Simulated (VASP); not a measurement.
# Cu2O (Pn-3m) in VASP: single point with LDA

Aim: the single point of Cu2O with LDA.

Everything below comes from runs of VASP 6.6.1. Logs are shortened: lines on timing, memory, paths and dates and some standing lists are left out, and cuts for length are marked.

## (1) The cell of the first run

The structure is cubic, space group Pn-3m (No. 224). Conventional cell: a = 4.166 Å, b = 4.166 Å, c = 4.166 Å, α = 90.00°, β = 90.00°, γ = 90.00°. Cu (site symmetry -3m) has 2 O at 1.80 Å within 2.4 Å. Within 2.4 Å of Cu (site symmetry -3m) lie 2 O at 1.80 Å. Within 2.4 Å of O (site symmetry -43m) lie 4 Cu at 1.80 Å.

## (2) Single point, LDA

File INCAR:

```
PREC = Accurate ; ENCUT = 600
EDIFF = 1E-6 ; ISMEAR = 0
SIGMA = 0.01 ; LREAL = Auto
LASPH = True ; NELM = 120
ALGO = Normal ; ISIF = 2
LWAVE = False ; LCHARG = True
LELF = True ; LVHAR = True
NBANDS = 223 ; GGA_COMPAT = False
```

File KPOINTS:

```
Automatic mesh
0
Gamma
  2 2 2
  0.5 0.5 0.5
```

File POSCAR:

```
Cu2O
1.0
    4.1663105654      4.1663105654      4.1663105654
    0.0000000000     -8.3326211309      4.1663105654
    4.1663105654      0.0000000000     -8.3326211309
Cu O
28 14
Direct
    0.3928571429      0.0714285714      0.8571428571
    0.5357142857      0.6428571429      0.7142857143
    0.8214285714      0.7857142857      0.4285714286
    0.1071428571      0.9285714286      0.1428571429
    0.6785714286      0.2142857143      0.5714285714
    0.9642857143      0.3571428571      0.2857142857
    0.2500000000      0.5000000000      0.0000000000
    0.5357142857      0.1428571429      0.2142857143
    0.6785714286      0.7142857143      0.0714285714
    0.9642857143      0.8571428571      0.7857142857
    0.2500000000      0.0000000000      0.5000000000
    0.8214285714      0.2857142857      0.9285714286
    0.1071428571      0.4285714286      0.6428571429
    0.3928571429      0.5714285714      0.3571428571
    0.3214285714      0.7857142857      0.9285714286
    0.4642857143      0.3571428571      0.7857142857
    0.7500000000      0.5000000000      0.5000000000
    0.0357142857      0.6428571429      0.2142857143
    0.6071428571      0.9285714286      0.6428571429
    0.8928571429      0.0714285714      0.3571428571
    0.1785714286      0.2142857143      0.0714285714
    0.7500000000      1.0000000000      1.0000000000
    0.8928571429      0.5714285714      0.8571428571
    0.1785714286      0.7142857143      0.5714285714
    0.4642857143      0.8571428571      0.2857142857
    0.0357142857      0.1428571429      0.7142857143
    0.3214285714      0.2857142857      0.4285714286
    0.6071428571      0.4285714286      0.1428571429
    0.5000000000      0.0000000000      0.0000000000
    0.6428571429      0.5714285714      0.8571428571
    0.9285714286      0.7142857143      0.5714285714
    0.2142857143      0.8571428571      0.2857142857
    0.7857142857      0.1428571429      0.7142857143
    0.0714285714      0.2857142857      0.4285714286
    0.3571428571      0.4285714286      0.1428571429
    0.1428571429      0.5714285714      0.8571428571
    0.2857142857      0.1428571429      0.7142857143
    0.5714285714      0.2857142857      0.4285714286
    0.8571428571      0.4285714286      0.1428571429
    0.4285714286      0.7142857143      0.5714285714
    0.7142857143      0.8571428571      0.2857142857
    1.0000000000      0.0000000000      0.0000000000
```

Potentials or basis: VASP PAW LDA potentials, release 64 (Cu, O).

Launch:

```console
$ cat potpaw_LDA.64/Cu/POTCAR potpaw_LDA.64/O/POTCAR > POTCAR
$ mpirun -np 1 vasp_std > vasp.out
```

OUTCAR:

```text
PREC = Accurate
   ENCUT = 600
   EDIFF = 1E-6
   ISMEAR = 0
   LREAL = Auto
   LASPH = True
   NELM = 120
   ISIF = 2

 ion  position               nearest neighbor table
   1  0.393  0.071  0.857-  29 1.80  37 1.80
   2  0.536  0.643  0.714-  40 1.80  30 1.80
   3  0.821  0.786  0.429-  31 1.80  41 1.80
   4  0.107  0.929  0.143-  42 1.80  32 1.80
   5  0.679  0.214  0.571-  38 1.80  33 1.80
   6  0.964  0.357  0.286-  34 1.80  39 1.80
[... 22 lines left out ...]
  29  0.500  0.000  0.000-  22 1.80   1 1.80  15 1.80   8 1.80
  30  0.643  0.571  0.857-  23 1.80  16 1.80   2 1.80   9 1.80
  31  0.929  0.714  0.571-   3 1.80  24 1.80  10 1.80  17 1.80
  32  0.214  0.857  0.286-  18 1.80  25 1.80   4 1.80  11 1.80
  33  0.786  0.143  0.714-  26 1.80   5 1.80  12 1.80  19 1.80
  34  0.071  0.286  0.429-  20 1.80  27 1.80   6 1.80  13 1.80
  35  0.357  0.429  0.143-  14 1.80  21 1.80  28 1.80   7 1.80
  36  0.143  0.571  0.857-  13 1.80  15 1.80  23 1.80   7 1.80
  37  0.286  0.143  0.714-  16 1.80  26 1.80   1 1.80  11 1.80
  38  0.571  0.286  0.429-   5 1.80  27 1.80   8 1.80  17 1.80
  39  0.857  0.429  0.143-  28 1.80  18 1.80   6 1.80  12 1.80
  40  0.429  0.714  0.571-  19 1.80  24 1.80   2 1.80  14 1.80
  41  0.714  0.857  0.286-  25 1.80   3 1.80   9 1.80  20 1.80
  42  0.000  0.000  0.000-  22 1.80   4 1.80  21 1.80  10 1.80

  LATTYP: Found a trigonal (rhomboedric) cell.
 ALAT       =     9.3161536397
 COS(alpha) =    -0.4000000000

  Lattice vectors:

 A1 = (   0.0000000000,   8.3326211309,  -4.1663105654)
 A2 = (  -4.1663105654,   0.0000000000,   8.3326211309)
 A3 = (   8.3326211308,  -4.1663105655,  -0.0000000001)

Analysis of symmetry for initial positions (statically):
=====================================================================
 Subroutine PRICEL returns following result:

  LATTYP: Found a simple cubic cell.
 ALAT       =     4.1663105654

  Lattice vectors:

 A1 = (  -4.1663105654,  -0.0000000016,  -0.0000000016)
 A2 = (   0.0000000000,  -0.0000000008,  -4.1663105663)
 A3 = (   0.0000000000,  -4.1663105659,  -0.0000000004)

   7 primitive cells build up your supercell.

 Routine SETGRP: Setting up the symmetry group for a
 trigonal (rhombohedral) supercell.

 Subroutine GETGRP returns: Found  6 space group operations
 (whereof  3 operations were pure point group operations)
 out of a pool of 12 trial point group operations.

[... 114 lines left out ...]
   NSW    =      0    number of steps for IOM
[... 5 lines left out ...]
   TEBEG  =    0.0;   TEEND  =   0.0 temperature during run
   PSTRESS=    0.0 pullay stress
   NELECT =     392.0000    total number of electrons
   NUPDOWN=      -1.0000    fix difference up-down
   EMIN   =  10.00;   EMAX   =-10.00  energy-range for DOS
   EFERMI =   0.00;   METHOD = LEGACY
   ISMEAR =     0;   SIGMA  =   0.01  broadening in eV -4-tet -1-fermi 0-gaus
   EFERMI_NEDOS =   21; number of points for ismear=-14 and -15
   IALGO  =     38    algorithm
   IMIX   =      4    mixing-type and parameters
     AMIX     =   0.40;   BMIX     =  1.00
     AMIX_MAG =   1.60;   BMIX_MAG =  1.00
  volume/ion in A,a.u.               =      12.05        81.34
  Fermi-wavevector in a.u.,A,eV,Ry     =   1.503324  2.840870 30.748928  2.259982
  Thomas-Fermi vector in A             =   2.614449
   LORBIT       =      0    0 simple, 1 ext, 2 COOP (PROOUT), +10 PAW based schemes
   GGA     = CA    functional components
   LHFCALC =     F    Hartree Fock is set to
   AEXX    =    0.0000 exact exchange contribution
   IVDW    =     0    specifies the selected vdW correction
   LEPSILON=     F    determine dielectric tensor
   LRPA    =     F    only Hartree local field effects (RPA)
 non-spin polarized calculation
 Gauss-broadening in eV      SIGMA  =   0.01
  energy-cutoff  :      600.00
  volume of cell :      506.24
 maximum number of plane-waves:     16904
 NGX is ok and might be reduce to    60
   NGX = 29   NGY = 37   NGZ = 37

 number of electron     392.0000058 magnetization

 Free energy of the ion-electron system (eV)
  ---------------------------------------------------
  ext. energy  EPLUGINS =         0.00000000
  ---------------------------------------------------
  free energy    TOTEN  =      -228.24026634 eV

  energy without entropy =     -228.24026634  energy(sigma->0) =     -228.24026634

 E-fermi :   5.1915     XC(G=0): -11.8609

 val. band max:        5.1025780949   @ k =  -0.2500   0.2500   0.2500
 cond. band min:       6.3282214093   @ k =  -0.2500   0.2500   0.2500
 fundamental gap:      1.2256433144
 Fermi energy:         5.1915236684

 k-point     1 :       0.2500    0.2500    0.2500
  band No.  band energies     occupation
      1     -14.9511      2.00000
      2     -14.9510      2.00000
      3     -14.9510      2.00000
      4     -14.8985      2.00000
      5     -14.8365      2.00000
      6     -14.8365      2.00000
[... 200 lines left out ...]
    207       8.1663      0.00000
    208       8.1663      0.00000

 k-point     2 :      -0.2500    0.2500    0.2500
  band No.  band energies     occupation
      1     -15.0891      2.00000
      2     -14.9111      2.00000
      3     -14.8985      2.00000
      4     -14.8443      2.00000
      5     -14.7882      2.00000
      6     -14.7842      2.00000
[... 200 lines left out ...]
    207       7.8687      0.00000
    208       7.9108      0.00000
 [bands above 208 left out]

------------------------ aborting loop because EDIFF is reached ----------------------------------------

  FORCE on cell =-STRESS in cart. coord.  units (eV):
  Direction    XX          YY          ZZ          XY          YZ          ZX
  --------------------------------------------------------------------------------------
  -------------------------------------------------------------------------------------
  Total        3.5355939      3.5355939      3.5355939      0.0446434      0.0446434      0.0446434
  in kB       11.1897399     11.1897399     11.1897399      0.1412911      0.1412911      0.1412911
  external PRESSURE =      11.1897399 kB  Pullay stress =       0.0000000 kB

 VOLUME and BASIS-vectors are now :
 -----------------------------------------------------------------------------
  energy-cutoff  :      600.00
  volume of cell :      506.24
      direct lattice vectors                 reciprocal lattice vectors
     4.166310565  4.166310565  4.166310565     0.137154579  0.034288645  0.068577289
     0.000000000 -8.332621131  4.166310565     0.068577289 -0.102865934  0.034288645
     4.166310565  0.000000000 -8.332621131     0.102865934 -0.034288645 -0.068577289

 POSITION                                       TOTAL-FORCE (eV/Angst)
 -----------------------------------------------------------------------------------
      5.20789      1.04158     -5.20789         0.000000      0.000000      0.000000
      5.20789     -3.12473     -1.04158         0.000000      0.000000      0.000000
      5.20789     -3.12473      3.12473         0.000000      0.000000      0.000000
      1.04158     -7.29104      3.12473         0.000000      0.000000      0.000000
      5.20789      1.04158     -1.04158         0.000000      0.000000      0.000000
      5.20789      1.04158      3.12473         0.000000      0.000000      0.000000
[... 34 lines left out ...]
      4.16631     -4.16631      4.16631        -0.002058     -0.002058     -0.002058
      0.00000      0.00000      0.00000        -0.002058     -0.002058     -0.002058
 -----------------------------------------------------------------------------------
    total drift:                                0.000000      0.000000      0.000000

  FREE ENERGIE OF THE ION-ELECTRON SYSTEM (eV)
  ---------------------------------------------------
  free  energy   TOTEN  =      -228.2402663430 eV

  energy  without entropy=     -228.2402663430  energy(sigma->0) =     -228.24026634
```

OSZICAR:

```text
N       E                     dE             d eps       ncg     rms          rms(c)
DAV:   1     0.605269190941E+04    0.60527E+04   -0.17192E+05   892   0.322E+03
DAV:   2     0.158571093219E+04   -0.44670E+04   -0.43392E+04   892   0.837E+02
[... 11 lines left out ...]
DAV:  14    -0.228240457676E+03   -0.14825E-03   -0.39286E-03  1216   0.326E-01    0.941E-02
DAV:  15    -0.228240277877E+03    0.17980E-03   -0.75172E-04  1176   0.185E-01    0.303E-02
DAV:  16    -0.228240266663E+03    0.11214E-04   -0.99952E-05  1208   0.765E-02    0.817E-03
DAV:  17    -0.228240267458E+03   -0.79477E-06   -0.15048E-05  1064   0.220E-02    0.778E-03
DAV:  18    -0.228240266344E+03    0.11142E-05   -0.29845E-06   624   0.161E-02    0.249E-03
DAV:  19    -0.228240266343E+03    0.77853E-09   -0.12297E-06   512   0.582E-03
   1 F= -.22824027E+03 E0= -.22824027E+03  d E =-.185388E-36
```

stdout:

```text
POSCAR found type information on POSCAR CuO
 POSCAR found :  2 types and      42 ions
 scaLAPACK will be used
 LDA part: xc-table for (Slater(with rela. corr.)+CA(PZ))
 , standard interpolation
 POSCAR, INCAR and KPOINTS ok, starting setup
 FFT: planning ... GRIDC
 FFT: planning ... GRID_SOFT
 FFT: planning ... GRID
 WAVECAR not read
 entering main loop
```

Run time: 11 min. Hardware: 1 thread of Intel Xeon Platinum 8488C (Sapphire Rapids), shared host; peak memory 0.64 GiB.

Results:

```yaml
Free_energy: -228.2403 eV
Pressure: 1.1 GPa
Largest_force: 0.004 eV/Å
Band_gap_on_the_k_mesh: 1.23 eV
```

Forces on the atoms (eV/Å):
```
Cu   0.000  0.000  0.000
Cu   0.000  0.000  0.000
Cu   0.000  0.000  0.000
Cu   0.000  0.000  0.000
Cu   0.000  0.000  0.000
Cu   0.000  0.000  0.000
Cu   0.000  0.000  0.000
Cu   0.000  0.000  0.000
Cu   0.000  0.000  0.000
Cu   0.000  0.000  0.000
Cu   0.000  0.000  0.000
Cu   0.000  0.000  0.000
Cu   0.000  0.000  0.000
Cu   0.000  0.000  0.000
Cu   0.000  0.000  0.000
Cu   0.000  0.000  0.000
Cu   0.000  0.000  0.000
Cu   0.000  0.000  0.000
Cu   0.000  0.000  0.000
Cu   0.000  0.000  0.000
Cu   0.000  0.000  0.000
Cu   0.000  0.000  0.000
Cu   0.000  0.000  0.000
Cu   0.000  0.000  0.000
Cu   0.000  0.000  0.000
Cu   0.000  0.000  0.000
Cu   0.000  0.000  0.000
Cu   0.000  0.000  0.000
O    0.002  0.002  0.002
O    0.002  0.002  0.002
O    0.002  0.002  0.002
O    0.002  0.002  0.002
O    0.002  0.002  0.002
O    0.002  0.002  0.002
O    0.002  0.002  0.002
O   -0.002 -0.002 -0.002
O   -0.002 -0.002 -0.002
O   -0.002 -0.002 -0.002
O   -0.002 -0.002 -0.002
O   -0.002 -0.002 -0.002
O   -0.002 -0.002 -0.002
O   -0.002 -0.002 -0.002
```

Levels at points of the mesh, in eV from the valence-band top:
| k point | band 192 | band 193 | band 194 | band 195 | band 196 | band 197 | band 198 | band 199 | band 200 | band 201 |
| --- | --- | --- | --- | --- | --- | --- | --- | --- | --- | --- |
| (0.25, 0.25, 0.25) | -0.28 | -0.28 | -0.18 | -0.18 | -0.18 | 1.77 | 1.77 | 1.77 | 1.95 | 1.95 |

Caveat: a shifted mesh leaves out Γ, where band edges can lie. A k mesh can miss the band edges.
